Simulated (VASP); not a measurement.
# Be4SeS3 (P1) in VASP: single point with PBEsol

Aim: the single point of Be4SeS3 with PBEsol.

All numbers are computed with VASP 6.6.1; they aren't measurements. Logs are shortened: lines on timing, memory, paths and dates and some standing lists are left out, and cuts for length are marked.

**1. The cell of the first run**

The typed cell holds 16 atoms: a = 9.856 Å, b = 4.928 Å, c = 4.928 Å, α = 90.00°, β = 90.00°, γ = 90.00°.

**2. Single point, PBEsol**

INCAR

```
PREC = Accurate
ENCUT = 600
EDIFF = 1E-6
ISMEAR = -1
SIGMA = 0.05
LREAL = F
LASPH = T
NELM = 120
ALGO = Normal
ISIF = 2
LWAVE = F
LCHARG = F
GGA = PS
NBANDS = 46
GGA_COMPAT = F
```

KPOINTS

```
Automatic mesh
0
Gamma
  2 2 2
  0.5 0.5 0.5
```

POSCAR

```
Be4SeS3
1.0
    9.8563050000      0.0000000000      0.0000000000
    0.0000000000      4.9281530000      0.0000000000
    0.0000000000      0.0000000000      4.9281530000
Be S Se
8 6 2
Direct
    0.9961100000      0.0021900000      0.0131870000
    0.5036040000      0.0371690000      0.9920530000
    0.2498510000      0.5013750000      0.0058140000
    0.7401740000      0.5057400000      0.0276270000
    0.2528260000      0.9947250000      0.4923040000
    0.7556270000      0.9821210000      0.5153490000
    0.9913780000      0.4963830000      0.4965580000
    0.5169140000      0.5269020000      0.5048880000
    0.1232680000      0.2550840000      0.2602010000
    0.3771500000      0.7433210000      0.2612380000
    0.8729530000      0.7638260000      0.2580480000
    0.3750120000      0.2712400000      0.7359970000
    0.8708790000      0.2587210000      0.7482710000
    0.1254110000      0.7488040000      0.7414350000
    0.6333880000      0.2482010000      0.2572330000
    0.6298910000      0.7473610000      0.7229250000
```

Potentials or basis: VASP PAW PBE potentials, release 64 (Be, S, Se).

The run is started by

```
cat potpaw_PBE.64/Be/POTCAR potpaw_PBE.64/S/POTCAR potpaw_PBE.64/Se/POTCAR > POTCAR
mpirun -np 1 vasp_std > vasp.out
```

OUTCAR:

```text
PREC = Accurate
   ENCUT = 600
   EDIFF = 1E-6
   ISMEAR = -1
   LREAL = F
   LASPH = T
   NELM = 120
   ISIF = 2
   GGA = PS

 ion  position               nearest neighbor table
   1  0.996  0.002  0.013-  11 2.08   9 2.15  13 2.20  14 2.23
   2  0.504  0.037  0.992-  15 2.10  12 2.13  16 2.31  10 2.33
   3  0.250  0.501  0.006-  12 2.14  10 2.14   9 2.15  14 2.17
   4  0.740  0.506  0.028-  15 2.00  11 2.15  16 2.20  13 2.24
   5  0.253  0.995  0.492-  10 2.08  14 2.13   9 2.14  12 2.18
   6  0.756  0.982  0.515-  16 1.98  11 2.03  13 2.11  15 2.19
[... 8 lines left out ...]
  15  0.633  0.248  0.257-   4 2.00   2 2.10   8 2.17   6 2.19
  16  0.630  0.747  0.723-   8 1.89   6 1.98   4 2.20   2 2.31

  LATTYP: Found a simple tetragonal cell.
 ALAT       =     4.9281530000
 C/A-ratio  =     1.9999997971

  Lattice vectors:

 A1 = (   0.0000000000,   4.9281530000,   0.0000000000)
 A2 = (   0.0000000000,   0.0000000000,   4.9281530000)
 A3 = (   9.8563050000,   0.0000000000,   0.0000000000)

Analysis of symmetry for initial positions (statically):
=====================================================================
 Subroutine PRICEL returns:
 Original cell was already a primitive cell.

 Routine SETGRP: Setting up the symmetry group for a
 simple tetragonal supercell.

 Subroutine GETGRP returns: Found  1 space group operations
 (whereof  1 operations were pure point group operations)
 out of a pool of 16 trial point group operations.

The static configuration has the point symmetry C_1 .

Analysis of symmetry for dynamics (positions and initial velocities):
=====================================================================
 Subroutine PRICEL returns:
 Original cell was already a primitive cell.

 Routine SETGRP: Setting up the symmetry group for a
 simple tetragonal supercell.

 Subroutine GETGRP returns: Found  1 space group operations
 (whereof  1 operations were pure point group operations)
 out of a pool of 16 trial point group operations.

The dynamic configuration has the point symmetry C_1 .

 Subroutine INISYM returns: Found  1 space group operations
 (whereof  1 operations are pure point group operations),
 and found     1 'primitive' translations

[... 101 lines left out ...]
   EDIFF  = 0.1E-05   stopping-criterion for ELM
   LREAL  =      F    real-space projection
   EDIFFG = 0.1E-04   stopping-criterion for IOM
   NSW    =      0    number of steps for IOM
   IBRION =     -1    ionic relax: 0-MD 1-quasi-New 2-CG
   NFREE  =      0    steps in history (QN), initial steepest desc. (CG)
   ISIF   =      2    stress and relaxation
   ISYM   =      2    0-nonsym 1-usesym 2-fastsym
   POTIM  = 0.5000    time-step for ionic-motion
   TEBEG  =    0.0;   TEEND  =   0.0 temperature during run
   PSTRESS=    0.0 pullay stress
   NELECT =      64.0000    total number of electrons
   NUPDOWN=      -1.0000    fix difference up-down
   EMIN   =  10.00;   EMAX   =-10.00  energy-range for DOS
   EFERMI =   0.00;   METHOD = LEGACY
   ISMEAR =    -1;   SIGMA  =   0.05  broadening in eV -4-tet -1-fermi 0-gaus
   EFERMI_NEDOS =   21; number of points for ismear=-14 and -15
   IALGO  =     38    algorithm
   IMIX   =      4    mixing-type and parameters
     AMIX     =   0.40;   BMIX     =  1.00
     AMIX_MAG =   1.60;   BMIX_MAG =  1.00
  volume/ion in A,a.u.               =      14.96       100.96
  Fermi-wavevector in a.u.,A,eV,Ry     =   1.054647  1.992995 15.133506  1.112281
  Thomas-Fermi vector in A             =   2.189816
   LORBIT       =      0    0 simple, 1 ext, 2 COOP (PROOUT), +10 PAW based schemes
   GGA     = PS    functional components
   LHFCALC =     F    Hartree Fock is set to
   AEXX    =    0.0000 exact exchange contribution
   IVDW    =     0    specifies the selected vdW correction
   LEPSILON=     F    determine dielectric tensor
   LRPA    =     F    only Hartree local field effects (RPA)
 non-spin polarized calculation
  energy-cutoff  :      600.00
  volume of cell :      239.38
 maximum number of plane-waves:      7963
 NGX is ok and might be reduce to    80
   NGX = 39   NGY = 19   NGZ = 19

 number of electron      64.0000001 magnetization

 Free energy of the ion-electron system (eV)
  ---------------------------------------------------
  ext. energy  EPLUGINS =         0.00000000
  ---------------------------------------------------
  free energy    TOTEN  =       -80.35988588 eV

  energy without entropy =      -80.35988588  energy(sigma->0) =      -80.35988588

 E-fermi :   4.8738     XC(G=0):  -9.8026

 val. band max:        3.6481595379   @ k =   0.2500  -0.2500  -0.2500
 cond. band min:       7.7863660174   @ k =   0.2500   0.2500   0.2500
 fundamental gap:      4.1382064795
 Fermi energy:         4.8738297899

 k-point     1 :       0.2500    0.2500    0.2500
  band No.  band energies     occupation
      1      -9.7102      2.00000
      2      -8.8733      2.00000
      3      -8.7052      2.00000
      4      -8.3757      2.00000
      5      -8.0267      2.00000
      6      -7.8017      2.00000
[... 177 lines left out ...]
     43      10.1580      0.00000
     44      10.3288      0.00000
 [bands above 44 left out]

------------------------ aborting loop because EDIFF is reached ----------------------------------------

  FORCE on cell =-STRESS in cart. coord.  units (eV):
  Direction    XX          YY          ZZ          XY          YZ          ZX
  --------------------------------------------------------------------------------------
  -------------------------------------------------------------------------------------
  Total        0.9139724      2.7350944      2.3546559      3.9191997      0.1657026      0.0250044
  in kB        6.1173194     18.3062926     15.7599751     26.2316419      1.1090662      0.1673571
  external PRESSURE =      13.3945290 kB  Pullay stress =       0.0000000 kB

 VOLUME and BASIS-vectors are now :
 -----------------------------------------------------------------------------
  energy-cutoff  :      600.00
  volume of cell :      239.38
      direct lattice vectors                 reciprocal lattice vectors
     9.856305000  0.000000000  0.000000000     0.101457899  0.000000000  0.000000000
     0.000000000  4.928153000  0.000000000     0.000000000  0.202915778  0.000000000
     0.000000000  0.000000000  4.928153000     0.000000000  0.000000000  0.202915778

 POSITION                                       TOTAL-FORCE (eV/Angst)
 -----------------------------------------------------------------------------------
      9.81796      0.01079      0.06499         0.494732      0.279316     -0.696533
      4.96367      0.18317      4.88899        -1.261824     -0.998986     -0.465586
      2.46261      2.47085      0.02865        -0.073489      0.101791     -0.225942
      7.29538      2.49236      0.13615         1.954570      0.836502     -1.461331
      2.49193      4.90216      2.42615        -0.153796      0.261514      0.364651
      7.44769      4.84004      2.53972         1.525382      1.639429     -0.752122
[... 8 lines left out ...]
      6.24287      1.22317      1.26768        -0.841328     -0.568490      0.765009
      6.20840      3.68311      3.56269         0.402472      1.371922      4.018360
 -----------------------------------------------------------------------------------
    total drift:                               -0.000004      0.000065      0.000341

  FREE ENERGIE OF THE ION-ELECTRON SYSTEM (eV)
  ---------------------------------------------------
  free  energy   TOTEN  =       -80.3598858794 eV

  energy  without entropy=      -80.3598858793  energy(sigma->0) =      -80.35988588
```

Run time: 49 s. Hardware: 1 thread of Intel Xeon Platinum 8488C (Sapphire Rapids), shared host; peak memory 0.33 GiB.

What came out:

```
Free energy            : -80.3599 eV
Pressure               : 1.3 GPa
Largest force          : 4.381 eV/Å
Band gap on the k mesh : 4.14 eV, indirect (least direct gap 4.15 eV)
```

Forces on the atoms (eV/Å):
```
Be   0.495  0.279 -0.697
Be  -1.262 -0.999 -0.466
Be  -0.073  0.102 -0.226
Be   1.955  0.837 -1.461
Be  -0.154  0.262  0.365
Be   1.525  1.639 -0.752
Be   0.576  0.244  0.251
Be  -3.295 -2.244 -1.817
S   -0.010 -0.280 -0.522
S    0.337  0.685 -0.919
S    0.227 -0.779 -0.486
S    0.328 -0.401  0.516
S    0.116 -0.327  0.777
S   -0.325  0.178  0.653
Se  -0.841 -0.568  0.765
Se   0.402  1.372  4.018
```

Levels at points of the mesh, in eV from the valence-band top:
| k point | band 29 | band 30 | band 31 | band 32 | band 33 | band 34 | band 35 | band 36 |
| --- | --- | --- | --- | --- | --- | --- | --- | --- |
| (0.25, 0.25, 0.25) | -0.77 | -0.59 | -0.43 | -0.02 | 4.14 | 4.40 | 4.62 | 5.03 |

Caveat: the k points lie up to 0.64 Å⁻¹ apart; the PAW data sets were made with another functional, which shifts forces and pressure a little. A k mesh can miss the band edges.
